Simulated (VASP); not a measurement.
Tm3ZrO:

```xyz
5
Lattice="5.0416 0.0000 0.0000 -2.5208 4.3662 0.0000 0.0000 0.0000 4.7342" Properties=species:S:1:pos:R:3 pbc="T T T"
Tm    2.5208    0.0000    2.3671
Tm   -1.2604    2.1831    2.3671
Tm    1.2604    2.1831    2.3671
Zr    0.0000    0.0000    2.3671
O     0.0000    0.0000    0.0000
```

The cell was generated, and may not be a known phase.

```yaml
Program: VASP 6.6.1
Task: relaxation of cell and atoms
Functional: PBE
Potentials_or_basis: VASP PAW PBE potentials, release 64 (Tm_3, Zr_sv, O), 4f in core
Cutoff: 600 eV
k_mesh: 6 × 6 × 4
Occupations: gaussian, width 0.1 eV
Spin: no spin polarisation
```

At the start: pressure 38.2 GPa; volume 20.84 Å³/atom.

**Question.** Where does the relaxation end?

**Answer.** Over 8 steps the energy falls by 2439.1 meV/atom and the volume is 30.11 Å³/atom (+44.5 %); space group P6/mmm (No. 191, to 0.1 Å) before and after.

The path:
```
step  energy change (eV)  largest force (eV/Å)  pressure (GPa)  volume (Å³)
   1              0.0000                0.0000           38.22       104.21
   2            -11.0632                0.0000           -8.58       186.20
   3            -11.2588                0.0000           -4.76       165.08
   4            -11.3392                0.0000           -6.08       170.82
   5            -11.6748                0.0000            4.65       147.83
   6            -12.1533                0.0000           -1.74       156.78
   7            -12.1539                0.0000           -1.60       156.50
   8            -12.1953                0.0000            0.08       150.57
```

Final structure:
```
Tm Zr O
1.0
     6.64885    0.00000    0.00000
    -3.32443    5.75807    0.00000
     0.00000    0.00000    3.93301
Tm Zr O
3 1 1
Cartesian
  3.3244 0.0000 1.9665
  4.9866 2.8790 1.9665
  1.6622 2.8790 1.9665
  6.6489 0.0000 1.9665
  6.6489 0.0000 3.9330
```

Caveat: the volume moved by over 15 % at a fixed basis, so the end points are rough; the run has no spin polarisation.

The PBE cell relaxation behind this (5 atoms in its input) needed 10 min of wall time on one MPI rank of Intel Xeon Platinum 8175M (Skylake/Cascade Lake). Command: `mpirun -np 1 vasp_std > vasp.out`. The host was shared, so the time is rough.
